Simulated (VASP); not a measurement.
# Ti2O3 (R-3c) in VASP: single point with PBEsol

Aim: the single point of Ti2O3 with PBEsol.

All numbers are computed with VASP 6.6.1; they aren't measurements. Logs are shortened: lines on timing, memory, paths and dates and some standing lists are left out, and cuts for length are marked.

**1. The cell of the first run**

The structure is trigonal, space group R-3c (No. 167). Conventional cell: a = 5.149 Å, b = 5.149 Å, c = 13.642 Å, α = 90.00°, β = 90.00°, γ = 120.00°. Ti (site symmetry 3) has 6 O at 2.01 to 2.08 Å and 1 Ti at 2.59 Å within 2.7 Å. O (site symmetry 2) has 4 Ti at 2.01 to 2.08 Å and 8 O at 2.80 to 2.88 Å within 2.9 Å.

**2. Single point, PBEsol**

INCAR reads:

```
ALGO = Normal ; EDIFF = 1E-6
ENCUT = 520 ; GGA = PS
ISIF = 2 ; ISMEAR = 0
LASPH = True ; LCHARG = False
LREAL = False ; LWAVE = False
NBANDS = 53 ; NELM = 100
PREC = Accurate ; SIGMA = 0.1
```

KPOINTS reads:

```
k-points
0
Gamma
  12 12 12
```

POSCAR reads:

```
Ti2O3
1.0
    2.5745011249      1.4863889175      4.5473300000
   -2.5745011249      1.4863889175      4.5473300000
    0.0000000000     -2.9727778350      4.5473300000
Ti O
4 6
Direct
    0.8450000000      0.8450000000      0.8450000000
    0.6550000000      0.6550000000      0.6550000000
    0.1550000000      0.1550000000      0.1550000000
    0.3450000000      0.3450000000      0.3450000000
    0.0670000000      0.4330000000      0.7500000000
    0.7500000000      0.0670000000      0.4330000000
    0.4330000000      0.7500000000      0.0670000000
    0.9330000000      0.5670000000      0.2500000000
    0.2500000000      0.9330000000      0.5670000000
    0.5670000000      0.2500000000      0.9330000000
```

Potentials or basis: VASP PAW PBE potentials, release 64 (Ti_sv, O).

Started as:

```
$ cat potpaw_PBE.64/Ti_sv/POTCAR potpaw_PBE.64/O/POTCAR > POTCAR
$ mpirun -np 1 vasp_std > vasp.out
```

OUTCAR:

```text
EDIFF = 1E-6
   ENCUT = 520
   GGA = PS
   ISIF = 2
   ISMEAR = 0
   LASPH = True
   LREAL = False
   NELM = 100
   PREC = Accurate

 ion  position               nearest neighbor table
   1  0.845  0.845  0.845-  10 2.01   8 2.01   9 2.01   5 2.08   7 2.08   6 2.08   2 2.59
   2  0.655  0.655  0.655-   9 2.01   8 2.01  10 2.01   5 2.08   7 2.08   6 2.08   1 2.59
   3  0.155  0.155  0.155-   7 2.01   5 2.01   6 2.01   8 2.08   9 2.08  10 2.08   4 2.59
   4  0.345  0.345  0.345-   6 2.01   5 2.01   7 2.01   8 2.08   9 2.08  10 2.08   3 2.59
   5  0.067  0.433  0.750-   3 2.01   4 2.01   1 2.08   2 2.08
   6  0.750  0.067  0.433-   4 2.01   3 2.01   1 2.08   2 2.08
   7  0.433  0.750  0.067-   3 2.01   4 2.01   1 2.08   2 2.08
   8  0.933  0.567  0.250-   1 2.01   2 2.01   3 2.08   4 2.08
   9  0.250  0.933  0.567-   2 2.01   1 2.01   3 2.08   4 2.08
  10  0.567  0.250  0.933-   1 2.01   2 2.01   3 2.08   4 2.08

  LATTYP: Found a trigonal (rhomboedric) cell.
 ALAT       =     5.4328278258
 COS(alpha) =     0.5508780470

  Lattice vectors:

 A1 = (   2.5745011249,   1.4863889175,   4.5473300000)
 A2 = (  -2.5745011249,   1.4863889175,   4.5473300000)
 A3 = (   0.0000000000,  -2.9727778350,   4.5473300000)

Analysis of symmetry for initial positions (statically):
=====================================================================
 Subroutine PRICEL returns:
 Original cell was already a primitive cell.

 Routine SETGRP: Setting up the symmetry group for a
 trigonal (rhombohedral) supercell.

 Subroutine GETGRP returns: Found 12 space group operations
 (whereof  6 operations were pure point group operations)
 out of a pool of 12 trial point group operations.

The static configuration has the point symmetry S_6 .
 The point group associated with its full space group is D_3d.

Analysis of symmetry for dynamics (positions and initial velocities):
=====================================================================
 Subroutine PRICEL returns:
 Original cell was already a primitive cell.

 Routine SETGRP: Setting up the symmetry group for a
 trigonal (rhombohedral) supercell.

 Subroutine GETGRP returns: Found 12 space group operations
 (whereof  6 operations were pure point group operations)
 out of a pool of 12 trial point group operations.

The dynamic configuration has the point symmetry S_6 .
 The point group associated with its full space group is D_3d.

 Subroutine INISYM returns: Found 12 space group operations
 (whereof  6 operations are pure point group operations),
 and found     1 'primitive' translations

----------------------------------------------------------------------------------------

                                     Primitive cell

  volume of cell :     104.4079

  direct lattice vectors                    reciprocal lattice vectors
     2.574501125  1.486388918  4.547330000     0.194212384  0.112128572  0.073303088
    -2.574501125  1.486388918  4.547330000    -0.194212384  0.112128572  0.073303088
     0.000000000 -2.972777835  4.547330000     0.000000000 -0.224257144  0.073303088

  length of vectors
     5.432827826  5.432827826  5.432827826     0.235933485  0.235933485  0.235933485

  position of ions in fractional coordinates (direct lattice)
     0.845000000  0.845000000  0.845000000
     0.655000000  0.655000000  0.655000000
     0.155000000  0.155000000  0.155000000
     0.345000000  0.345000000  0.345000000
     0.067000000  0.433000000  0.750000000
     0.750000000  0.067000000  0.433000000
     0.433000000  0.750000000  0.067000000
     0.933000000  0.567000000  0.250000000
     0.250000000  0.933000000  0.567000000
     0.567000000  0.250000000  0.933000000

  ion indices of the primitive-cell ions
   primitive index   ion index
                 1           1
                 2           2
                 3           3
                 4           4
                 5           5
                 6           6
                 7           7
                 8           8
                 9           9
                10          10

----------------------------------------------------------------------------------------

 KPOINTS: k-points

Automatic generation of k-mesh.
 Grid dimensions read from file:
 generate k-points for:   12   12   12

 Generating k-lattice:

  Cartesian coordinates                     Fractional coordinates (reciprocal lattice)
     0.016184365  0.009344048  0.006108591     0.083333333 -0.000000000 -0.000000000
    -0.016184365  0.009344048  0.006108591    -0.000000000  0.083333333 -0.000000000
     0.000000000 -0.018688095  0.006108591    -0.000000000 -0.000000000  0.083333333

  Length of vectors
     0.019661124  0.019661124  0.019661124

  Shift w.r.t. Gamma in fractional coordinates (k-lattice)
     0.000000000  0.000000000  0.000000000

 Subroutine IBZKPT returns following result:
 ===========================================

 Found    189 irreducible k-points:

 Following reciprocal coordinates:
            Coordinates               Weight
  0.000000  0.000000  0.000000      1.000000
  0.083333  0.000000  0.000000      6.000000
  0.166667  0.000000  0.000000      6.000000
  0.250000  0.000000  0.000000      6.000000
  0.333333  0.000000  0.000000      6.000000
  0.416667  0.000000  0.000000      6.000000
[... 16 lines left out ...]
  0.500000  0.166667  0.000000     12.000000
 -0.416667  0.166667  0.000000     12.000000
 [... further k-points ...]
   k-points           NKPTS =    189   k-points in BZ     NKDIM =    189   number of bands    NBANDS=     53
   number of dos      NEDOS =    301   number of ions     NIONS =     10
   total plane-waves  NPLWV =  64000
   dimension x,y,z NGX =    40 NGY =   40 NGZ =   40
   dimension x,y,z NGXF=    80 NGYF=   80 NGZF=   80
   ions per type =               4   6
   NGX,Y,Z   is equivalent  to a cutoff of  12.24, 12.24, 12.24 a.u.
   NGXF,Y,Z  is equivalent  to a cutoff of  24.48, 24.48, 24.48 a.u.
 SYSTEM =  unknown system
   PREC   = accura    normal or accurate (medium, high low for compatibility)
   ISTART =      0    job   : 0-new  1-cont  2-samecut
   ICHARG =      2    charge: 1-file 2-atom 10-const
   ISPIN  =      1    spin polarized calculation?
   LNONCOLLINEAR =      F non collinear calculations
   LSORBIT =      F    spin-orbit coupling
   LASPH  =      T    aspherical Exc in radial PAW
   ENCUT  =  520.0 eV  38.22 Ry    6.18 a.u.  10.10 10.10 10.10*2*pi/ulx,y,z
   NELM   =    100;   NELMIN=  2; NELMDL= -5     # of ELM steps
   EDIFF  = 0.1E-05   stopping-criterion for ELM
   LREAL  =      F    real-space projection
   EDIFFG = 0.1E-04   stopping-criterion for IOM
   NSW    =      0    number of steps for IOM
   IBRION =     -1    ionic relax: 0-MD 1-quasi-New 2-CG
   NFREE  =      0    steps in history (QN), initial steepest desc. (CG)
   ISIF   =      2    stress and relaxation
   ISYM   =      2    0-nonsym 1-usesym 2-fastsym
   POTIM  = 0.5000    time-step for ionic-motion
   TEBEG  =    0.0;   TEEND  =   0.0 temperature during run
   PSTRESS=    0.0 pullay stress
   NELECT =      84.0000    total number of electrons
   NUPDOWN=      -1.0000    fix difference up-down
   EMIN   =  10.00;   EMAX   =-10.00  energy-range for DOS
   EFERMI =   0.00;   METHOD = LEGACY
   ISMEAR =     0;   SIGMA  =   0.10  broadening in eV -4-tet -1-fermi 0-gaus
   EFERMI_NEDOS =   21; number of points for ismear=-14 and -15
   IALGO  =     38    algorithm
   IMIX   =      4    mixing-type and parameters
     AMIX     =   0.40;   BMIX     =  1.00
     AMIX_MAG =   1.60;   BMIX_MAG =  1.00
  volume/ion in A,a.u.               =      10.44        70.46
  Fermi-wavevector in a.u.,A,eV,Ry     =   1.522615  2.877326 31.543164  2.318357
  Thomas-Fermi vector in A             =   2.631170
   LORBIT       =      0    0 simple, 1 ext, 2 COOP (PROOUT), +10 PAW based schemes
   GGA     = PS    functional components
   LHFCALC =     F    Hartree Fock is set to
   AEXX    =    0.0000 exact exchange contribution
   IVDW    =     0    specifies the selected vdW correction
   LEPSILON=     F    determine dielectric tensor
   LRPA    =     F    only Hartree local field effects (RPA)
 non-spin polarized calculation
 Gauss-broadening in eV      SIGMA  =   0.10
  energy-cutoff  :      520.00
  volume of cell :      104.41
 maximum number of plane-waves:      2860
   NGX = 21   NGY = 21   NGZ = 21

 number of electron      84.0000007 magnetization

 Free energy of the ion-electron system (eV)
  ---------------------------------------------------
  ext. energy  EPLUGINS =         0.00000000
  ---------------------------------------------------
  free energy    TOTEN  =       -94.46396757 eV

  energy without entropy =      -94.44939793  energy(sigma->0) =      -94.45668275

 E-fermi :   8.5804     XC(G=0): -12.0138

 val. band max:        8.5781570546   @ k =   0.5000   0.3333   0.3333
 cond. band min:       8.5865572389   @ k =   0.5000   0.5000   0.3333
 fundamental gap:      0.0084001842
 Fermi energy:         8.5804140519

 k-point     1 :       0.0000    0.0000    0.0000
  band No.  band energies     occupation
      1     -49.5714      2.00000
      2     -49.5105      2.00000
      3     -49.4787      2.00000
      4     -49.4331      2.00000
      5     -26.1989      2.00000
      6     -26.1989      2.00000
[... 45 lines left out ...]
     52      10.9880      0.00000
     53      11.2252      0.00000

 k-point     2 :       0.0833    0.0000    0.0000
  band No.  band energies     occupation
      1     -49.5703      2.00000
      2     -49.5115      2.00000
      3     -49.4780      2.00000
      4     -49.4339      2.00000
      5     -26.2009      2.00000
      6     -26.1979      2.00000
[... 45 lines left out ...]
     52      10.9649      0.00000
     53      11.2167      0.00000
[... 1174 lines left out ...]
     52      10.5570      0.00000
     53      11.2145      0.00000

 k-point    24 :      -0.4167    0.1667    0.0000
  band No.  band energies     occupation
      1     -49.5407      2.00000
      2     -49.5369      2.00000
      3     -49.4596      2.00000
      4     -49.4568      2.00000
      5     -26.1954      2.00000
      6     -26.1742      2.00000
[... 45 lines left out ...]
     52      10.4817      0.00000
     53      11.3021      0.00000

 [... further k-points ...]

------------------------ aborting loop because EDIFF is reached ----------------------------------------

  FORCE on cell =-STRESS in cart. coord.  units (eV):
  Direction    XX          YY          ZZ          XY          YZ          ZX
  --------------------------------------------------------------------------------------
  -------------------------------------------------------------------------------------
  Total       -5.2202542     -5.2202542     -0.9833747      0.0000000     -0.0000000      0.0000000
  in kB      -80.1067236    -80.1067236    -15.0902468      0.0000000     -0.0000000      0.0000000
  external PRESSURE =     -58.4345647 kB  Pullay stress =       0.0000000 kB

 VOLUME and BASIS-vectors are now :
 -----------------------------------------------------------------------------
  energy-cutoff  :      520.00
  volume of cell :      104.41
      direct lattice vectors                 reciprocal lattice vectors
     2.574501125  1.486388918  4.547330000     0.194212384  0.112128572  0.073303088
    -2.574501125  1.486388918  4.547330000    -0.194212384  0.112128572  0.073303088
     0.000000000 -2.972777835  4.547330000     0.000000000 -0.224257144  0.073303088

 POSITION                                       TOTAL-FORCE (eV/Angst)
 -----------------------------------------------------------------------------------
      0.00000      0.00000     11.52748         0.000000      0.000000      0.066754
      0.00000      0.00000      8.93550         0.000000      0.000000     -0.066754
      0.00000      0.00000      2.11451         0.000000      0.000000     -0.066754
      0.00000      0.00000      4.70649         0.000000      0.000000      0.066754
     -0.94227     -1.48639      5.68416        -0.287558     -0.000000      0.000000
      1.75838     -0.07283      5.68416         0.143779     -0.249032      0.000000
     -0.81612      1.55922      5.68416         0.143779      0.249032      0.000000
      0.94227      1.48639      7.95783         0.287558      0.000000      0.000000
     -1.75838      0.07283      7.95783        -0.143779      0.249032      0.000000
      0.81612     -1.55922      7.95783        -0.143779     -0.249032      0.000000
 -----------------------------------------------------------------------------------
    total drift:                               -0.000000      0.000000     -0.000000

  FREE ENERGIE OF THE ION-ELECTRON SYSTEM (eV)
  ---------------------------------------------------
  free  energy   TOTEN  =       -94.4639675700 eV

  energy  without entropy=      -94.4493979337  energy(sigma->0) =      -94.45668275
```

Run time: 33 min. Hardware: 1 thread of AMD EPYC (Zen 3), shared host; peak memory 0.75 GiB.

Results:

```yaml
Free_energy: -94.4640 eV
Pressure: -5.8 GPa
Largest_force: 0.288 eV/Å
Band_gap_on_the_k_mesh: zero (bands 42 and 43 overlap by 0.42 eV)
```

Forces in eV/Å, atoms in the order of the input:
```
Ti   0.000  0.000  0.067
Ti   0.000  0.000 -0.067
Ti   0.000  0.000 -0.067
Ti   0.000  0.000  0.067
O   -0.288  0.000  0.000
O    0.144 -0.249  0.000
O    0.144  0.249  0.000
O    0.288  0.000  0.000
O   -0.144  0.249  0.000
O   -0.144 -0.249  0.000
```

Caveat: the stress differs along the axes, from -8 to -2 GPa; the PAW data sets were made with another functional, which shifts forces and pressure a little; semilocal functionals often make such compounds metallic where correlation or magnetic order opens a gap, which also shifts bond lengths.
